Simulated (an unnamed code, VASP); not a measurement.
# Two plane-wave programs on CdTe

```
CELL_PARAMETERS angstrom
0.00000 3.20500 3.20500
3.20500 0.00000 3.20500
3.20500 3.20500 0.00000
ATOMIC_POSITIONS crystal
Cd 0.00000 0.00000 0.00000
Te 0.75000 0.75000 0.75000
```

Alike in both runs: task relaxation of cell and atoms; functional LDA; k mesh 14 × 14 × 14; occupations fermi-dirac, width 0.08 eV; no spin polarisation.

|  | VASP | unnamed code |
| --- | --- | --- |
| version | VASP 6.6.1 | unnamed code |
| potentials or method | VASP PAW LDA potentials, release 64 (Cd, Te) | PAW with the unnamed code's default frozen-core files, scalar-relativistic |
| plane-wave cutoff (eV) | 600 | 420 |
| valence electrons in the cell | 18 | 36 |

```csv
,VASP,unnamed code,unnamed code less VASP
relaxed volume (Å³/atom),33.07,32.92,-0.150
relaxed length of the cell vector where the two differ most in proportion (Å),4.539,4.533,-0.0069
```

LDA's correlation is that of Perdew and Zunger in VASP and of Perdew and Wang (1992) in the unnamed code. VASP's potentials hold 18 valence electrons a cell and the unnamed code's 36, so a difference there can come from the potentials and not from the codes.

Spin-orbit coupling is off throughout.

Cost of the runs:

- unnamed code: 18 s of wall time on 1 thread of an AMD EPYC 7R43 (Zen 3), started by `dft run input.yaml --threads 1 --pin off --max-ram 3072MiB --backend cpu --events-out ev --progress --plain --runs-dir out`.

Each run was timed once on a host shared with other jobs, which can slow it. The unnamed code's time covers its whole relaxation, of 2 steps. The unnamed code was a development build. These times show the scale of the cost.
